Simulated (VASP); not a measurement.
# Ge (Fd-3m) in VASP: notebook

The runs below take Ge through relaxation of cell and atoms, with PBEsol.

All numbers are computed with VASP 6.6.1; they aren't measurements. Logs are shortened: lines on timing, memory, paths and dates and some standing lists are left out, and cuts for length are marked.

**1. The cell of the first run**

The structure is cubic, space group Fd-3m (No. 227). Conventional cell: a = 5.676 Å, b = 5.676 Å, c = 5.676 Å, α = 90.00°, β = 90.00°, γ = 90.00°. Ge (site symmetry -43m) has 4 Ge at 2.46 Å within 3.2 Å.

**2. Relaxation of cell and atoms, PBEsol, target pressure 1 GPa, at which the enthalpy is minimised**

INCAR

```
SYSTEM = Ge
PREC = Accurate
ENCUT = 600
EDIFF = 1E-7
ISMEAR = -1
SIGMA = 0.05
LREAL = .FALSE.
LASPH = .TRUE.
NELM = 100
ALGO = Normal
ISIF = 3
LWAVE = .FALSE.
LCHARG = .FALSE.
GGA = PS
IBRION = 2
NSW = 100
EDIFFG = -0.002
PSTRESS = 10.0
```

KPOINTS

```
Automatic mesh
0
G
  14 14 14
  0 0 0
```

POSCAR

```
Ge
1.0
    0.0000000000      2.8379546729      2.8379546729
    2.8379546729      0.0000000000      2.8379546729
    2.8379546729      2.8379546729      0.0000000000
Ge
2
Direct
    0.5000000000      0.5000000000      0.5000000000
    0.7500000000      0.7500000000      0.7500000000
```

Potentials or basis: VASP PAW PBE potentials, release 64 (Ge_d).

The run is started by

```bash
> cat potpaw_PBE.64/Ge_d/POTCAR > POTCAR
> mpirun -np 1 vasp_std > vasp.out
```

OUTCAR:

```text
SYSTEM = Ge
   PREC = Accurate
   ENCUT = 600
   EDIFF = 1E-7
   ISMEAR = -1
   LREAL = .FALSE.
   LASPH = .TRUE.
   NELM = 100
   ISIF = 3
   GGA = PS
   IBRION = 2
   NSW = 100
   EDIFFG = -0.002
   PSTRESS = 10.0

 ion  position               nearest neighbor table
   1  0.500  0.500  0.500-   2 2.46   2 2.46   2 2.46   2 2.46
   2  0.750  0.750  0.750-   1 2.46   1 2.46   1 2.46   1 2.46

  LATTYP: Found a face centered cubic cell.
 ALAT       =     5.6759093458

  Lattice vectors:

 A1 = (   0.0000000000,   2.8379546729,   2.8379546729)
 A2 = (   2.8379546729,   0.0000000000,   2.8379546729)
 A3 = (   2.8379546729,   2.8379546729,   0.0000000000)

Analysis of symmetry for initial positions (statically):
=====================================================================
 Subroutine PRICEL returns:
 Original cell was already a primitive cell.

 Routine SETGRP: Setting up the symmetry group for a
 face centered cubic supercell.

 Subroutine GETGRP returns: Found 48 space group operations
 (whereof 24 operations were pure point group operations)
 out of a pool of 48 trial point group operations.

The static configuration has the point symmetry T_d .
 The point group associated with its full space group is O_h .

Analysis of symmetry for dynamics (positions and initial velocities):
=====================================================================
 Subroutine PRICEL returns:
 Original cell was already a primitive cell.

 Routine SETGRP: Setting up the symmetry group for a
 face centered cubic supercell.

 Subroutine GETGRP returns: Found 48 space group operations
 (whereof 24 operations were pure point group operations)
 out of a pool of 48 trial point group operations.

The dynamic configuration has the point symmetry T_d .
 The point group associated with its full space group is O_h .

 Subroutine INISYM returns: Found 48 space group operations
 (whereof 24 operations are pure point group operations),
 and found     1 'primitive' translations

----------------------------------------------------------------------------------------

                                     Primitive cell

  volume of cell :      45.7137

  direct lattice vectors                    reciprocal lattice vectors
     0.000000000  2.837954673  2.837954673    -0.176183223  0.176183223  0.176183223
     2.837954673  0.000000000  2.837954673     0.176183223 -0.176183223  0.176183223
[... 90 lines left out ...]
   NFREE  =      1    steps in history (QN), initial steepest desc. (CG)
   ISIF   =      3    stress and relaxation
   ISYM   =      2    0-nonsym 1-usesym 2-fastsym
   POTIM  = 0.5000    time-step for ionic-motion
   TEBEG  =    0.0;   TEEND  =   0.0 temperature during run
   PSTRESS=   10.0 pullay stress
   NELECT =      28.0000    total number of electrons
   NUPDOWN=      -1.0000    fix difference up-down
   EMIN   =  10.00;   EMAX   =-10.00  energy-range for DOS
   EFERMI =   0.00;   METHOD = LEGACY
   ISMEAR =    -1;   SIGMA  =   0.05  broadening in eV -4-tet -1-fermi 0-gaus
   EFERMI_NEDOS =   21; number of points for ismear=-14 and -15
   IALGO  =     38    algorithm
   IMIX   =      4    mixing-type and parameters
     AMIX     =   0.40;   BMIX     =  1.00
     AMIX_MAG =   1.60;   BMIX_MAG =  1.00
  volume/ion in A,a.u.               =      22.86       154.25
  Fermi-wavevector in a.u.,A,eV,Ry     =   1.390311  2.627307 26.299593  1.932966
  Thomas-Fermi vector in A             =   2.514258
   LORBIT       =      0    0 simple, 1 ext, 2 COOP (PROOUT), +10 PAW based schemes
   GGA     = PS    functional components
   LHFCALC =     F    Hartree Fock is set to
   AEXX    =    0.0000 exact exchange contribution
   IVDW    =     0    specifies the selected vdW correction
   LEPSILON=     F    determine dielectric tensor
   LRPA    =     F    only Hartree local field effects (RPA)
 conjugate gradient relaxation of ions
 non-spin polarized calculation
  energy-cutoff  :      600.00
  volume of cell :       45.71
 maximum number of plane-waves:      1546
   NGX = 17   NGY = 17   NGZ = 17

--------------------------------------- Ionic step        1  -------------------------------------------

 number of electron      28.0000020 magnetization

 Free energy of the ion-electron system (eV)
  ---------------------------------------------------
  ext. energy  EPLUGINS =         0.00000000
  ---------------------------------------------------
  free energy    TOTEN  =        -9.87486540 eV

  energy without entropy =       -9.87438939  energy(sigma->0) =       -9.87462739

------------------------ aborting loop because EDIFF is reached ----------------------------------------

  FORCE on cell =-STRESS in cart. coord.  units (eV):
  Direction    XX          YY          ZZ          XY          YZ          ZX
  --------------------------------------------------------------------------------------
  -------------------------------------------------------------------------------------
  Total       -0.0187350     -0.0187350     -0.0187350      0.0000000      0.0000000      0.0000000
  in kB       -0.6566254     -0.6566254     -0.6566254      0.0000000      0.0000000      0.0000000
  external PRESSURE =     -10.6566254 kB  Pullay stress =      10.0000000 kB
[... 139 lines left out ...]
--------------------------------------- Ionic step        5  -------------------------------------------

 number of electron      28.0000009 magnetization

 Free energy of the ion-electron system (eV)
  ---------------------------------------------------
  ext. energy  EPLUGINS =         0.00000000
  ---------------------------------------------------
  free energy    TOTEN  =        -9.87295988 eV

  energy without entropy =       -9.87258558  energy(sigma->0) =       -9.87277273

 E-fermi :   4.9602     XC(G=0): -10.1534

 val. band max:        4.9519183724   @ k =   0.0000   0.0000   0.0000
 cond. band min:       5.0499622047   @ k =   0.5000   0.0000   0.0000
 fundamental gap:      0.0980438324
 Fermi energy:         4.9602347969

 k-point     1 :       0.0000    0.0000    0.0000
  band No.  band energies     occupation
      1     -19.8593      2.00000
      2     -19.8593      2.00000
      3     -19.8593      2.00000
      4     -19.8223      2.00000
      5     -19.8223      2.00000
      6     -19.6073      2.00000
[... 481 lines left out ...]
      5     -19.7691      2.00000
      6     -19.6728      2.00000
[... 10 lines left out ...]
     17       9.7986      0.00000
     18       9.8096      0.00000

 [... further k-points ...]

------------------------ aborting loop because EDIFF is reached ----------------------------------------

  FORCE on cell =-STRESS in cart. coord.  units (eV):
  Direction    XX          YY          ZZ          XY          YZ          ZX
  --------------------------------------------------------------------------------------
  -------------------------------------------------------------------------------------
  Total        0.2832242      0.2832242      0.2832242     -0.0000000     -0.0000000      0.0000000
  in kB       10.0739962     10.0739962     10.0739962     -0.0000000     -0.0000000      0.0000000
  external PRESSURE =       0.0739962 kB  Pullay stress =      10.0000000 kB
[... 21 lines left out ...]
  energy  without entropy=       -9.8725855820  energy(sigma->0) =       -9.87277273

  enthalpy is  TOTEN    =        -9.5918160115 eV   P V=        0.2811438727

 reached required accuracy - stopping structural energy minimisation
```

OSZICAR:

```text
N       E                     dE             d eps       ncg     rms          rms(c)
DAV:   1     0.173645630311E+03    0.17365E+03   -0.16665E+04  3812   0.458E+03
DAV:   2     0.126876140864E+02   -0.16096E+03   -0.15859E+03  3744   0.571E+02
DAV:   3    -0.928433775271E+01   -0.21972E+02   -0.21721E+02  4058   0.155E+02
DAV:   4    -0.100116244853E+02   -0.72729E+00   -0.72505E+00  4440   0.323E+01
[... 38 lines left out ...]
DAV:   1    -0.987303852311E+01    0.57251E-04   -0.11122E-03  4964   0.711E-01    0.523E-02
DAV:   2    -0.987297887508E+01    0.59648E-04   -0.83648E-05  4864   0.198E-01    0.260E-02
DAV:   3    -0.987296061623E+01    0.18259E-04   -0.31320E-05  4936   0.106E-01    0.618E-03
DAV:   4    -0.987295996422E+01    0.65201E-06   -0.36707E-06  4768   0.413E-02    0.130E-03
DAV:   5    -0.987295988423E+01    0.79995E-07   -0.25671E-07  2514   0.107E-02
   5 F= -.95918160E+01 E0= -.95916289E+01  d E =-.227295E-02
```

CONTCAR:

```text
Ge
   1.00000000000000
    -0.0000000000000000    2.8240327998303503    2.8240327998303503
     2.8240327998303503    0.0000000000000000    2.8240327998303503
     2.8240327998303503    2.8240327998303503    0.0000000000000000
  Ge
     2
Direct
     0.5000000000000000    0.5000000000000000    0.5000000000000000
     0.7500000000000000    0.7500000000000000    0.7500000000000000

  0.00000000E+00  0.00000000E+00  0.00000000E+00
  0.00000000E+00  0.00000000E+00  0.00000000E+00
```

It took 2 min on 1 thread of Intel Xeon Platinum 8559C (Emerald Rapids), shared host; peak memory 0.24 GiB.

Results:

```yaml
Free_energy: -9.8730 eV
Relaxed_volume: 22.52 Å³/atom
Relaxed_cell: a = 3.994 Å, b = 3.994 Å, c = 3.994 Å, α = 60.00°, β = 60.00°, γ = 60.00°
Space_group_after_relaxing_to_0.1_Å: Fd-3m (No. 227)
Energy_change_on_relaxing_the_run_minimises_the_enthalpy: +1.0 meV/atom
Ionic_steps: 5
Pressure_after_relaxing: 1.0 GPa
Band_gap_on_the_k_mesh: 0.04 eV
```

Step by step:
```
step  energy change (eV)  largest force (eV/Å)  pressure (GPa)  volume (Å³)
   1              0.0000                0.0000           -0.07        45.71
   2              0.0044                0.0000            1.50        44.72
   3              0.0020                0.0000            1.06        45.03
   4              0.0018                0.0000            0.88        45.07
   5              0.0019                0.0000            1.01        45.04
```

Final structure:
```
Ge
1.0
     0.00000    2.82403    2.82403
     2.82403    0.00000    2.82403
     2.82403    2.82403    0.00000
Ge
2
Direct
  0.50000 0.50000 0.50000
  0.75000 0.75000 0.75000
```

Caveat: the cell is relaxed towards a set pressure, so the run minimises the enthalpy, not the energy; the smearing spreads over this small gap; the PAW data sets were made with another functional, which shifts forces and pressure a little.

**3. Relaxation of cell and atoms, PBEsol, target pressure 2 GPa, at which the enthalpy is minimised**

INCAR

```
SYSTEM = Ge
PREC     = Accurate       ! precision mode
ENCUT    = 600            ! plane-wave cutoff, eV
EDIFF    = 1E-7           ! SCF threshold, eV
ISMEAR   = -1             ! smearing method
SIGMA    = 0.05           ! smearing width, eV
LREAL    = .False.        ! projectors in reciprocal space
LASPH    = .True.         ! aspherical terms in the spheres
NELM     = 60             ! most SCF steps
ALGO     = Normal         ! electronic algorithm
ISIF     = 3              ! what is computed and relaxed
LWAVE    = .False.        ! write WAVECAR
LCHARG   = .False.        ! write CHGCAR
GGA      = PS             ! functional
IBRION   = 2              ! ionic algorithm
NSW      = 100            ! ionic steps
EDIFFG   = -0.002         ! ionic threshold
PSTRESS  = 20.0
```

KPOINTS

```
regular mesh
0
Gamma
  14 14 14
  0 0 0
```

POSCAR is that of step 2.

Potentials or basis: VASP PAW PBE potentials, release 64 (Ge_d).

The run is started by

```bash
> cat potpaw_PBE.64/Ge_d/POTCAR > POTCAR
> mpirun -np 1 vasp_std > vasp.out
```

Run time: 2.2 min. Hardware: 1 thread of Intel Xeon Platinum 8559C (Emerald Rapids), shared host; peak memory 0.24 GiB.

Results (log left out):

| Quantity | Value |
| --- | --- |
| Free energy | -9.8676 eV |
| Relaxed volume | 22.23 Å³/atom |
| Relaxed cell | a = 3.976 Å, b = 3.976 Å, c = 3.976 Å, α = 60.00°, β = 60.00°, γ = 60.00° |
| Space group after relaxing (to 0.1 Å) | Fd-3m (No. 227) |
| Energy change on relaxing (the run minimises the enthalpy) | +3.6 meV/atom |
| Ionic steps | 6 |
| Pressure after relaxing | 2.0 GPa |
| Band gap on the k mesh | 0.16 eV |

The path:
| step | energy change (eV) | largest force (eV/Å) | pressure (GPa) | volume (Å³) |
| --- | --- | --- | --- | --- |
| 1 | 0.0000 | 0.0000 | -0.07 | 45.71 |
| 2 | 0.0177 | 0.0000 | 3.14 | 43.79 |
| 3 | 0.0076 | 0.0000 | 2.10 | 44.43 |
| 4 | 0.0069 | 0.0000 | 1.90 | 44.49 |
| 5 | 0.0072 | 0.0000 | 1.94 | 44.46 |
| 6 | 0.0072 | 0.0000 | 1.99 | 44.45 |

Final structure:
```cif
data_structure
_symmetry_space_group_name_H-M 'P 1'
_symmetry_Int_Tables_number 1
_cell_length_a 3.9763
_cell_length_b 3.9763
_cell_length_c 3.9763
_cell_angle_alpha 60.000
_cell_angle_beta 60.000
_cell_angle_gamma 60.000
_cell_volume 44.45
loop_
_atom_site_label
_atom_site_type_symbol
_atom_site_fract_x
_atom_site_fract_y
_atom_site_fract_z
_atom_site_occupancy
Ge1 Ge 0.50000 0.50000 0.50000 1
Ge2 Ge 0.75000 0.75000 0.75000 1
```

Levels at points of the mesh, in eV from the valence-band top:
| k point | band 11 | band 12 | band 13 | band 14 | band 15 | band 16 | band 17 | band 18 |
| --- | --- | --- | --- | --- | --- | --- | --- | --- |
| (0.00, 0.00, 0.00) | -12.94 | 0.00 | 0.00 | 0.00 | 0.16 | 2.54 | 2.54 | 2.54 |
| (0.50, 0.00, 0.00) | -10.79 | -7.71 | -1.44 | -1.44 | 0.18 | 3.72 | 3.72 | 6.97 |
| (0.50, 0.50, 0.00) | -8.97 | -8.97 | -3.15 | -3.15 | 0.64 | 0.64 | 9.64 | 9.64 |

Caveat: the cell is relaxed towards a set pressure, so the run minimises the enthalpy, not the energy; the PAW data sets were made with another functional, which shifts forces and pressure a little.

The gap in the log of VASP goes by the Fermi energy; the results here count the filled bands.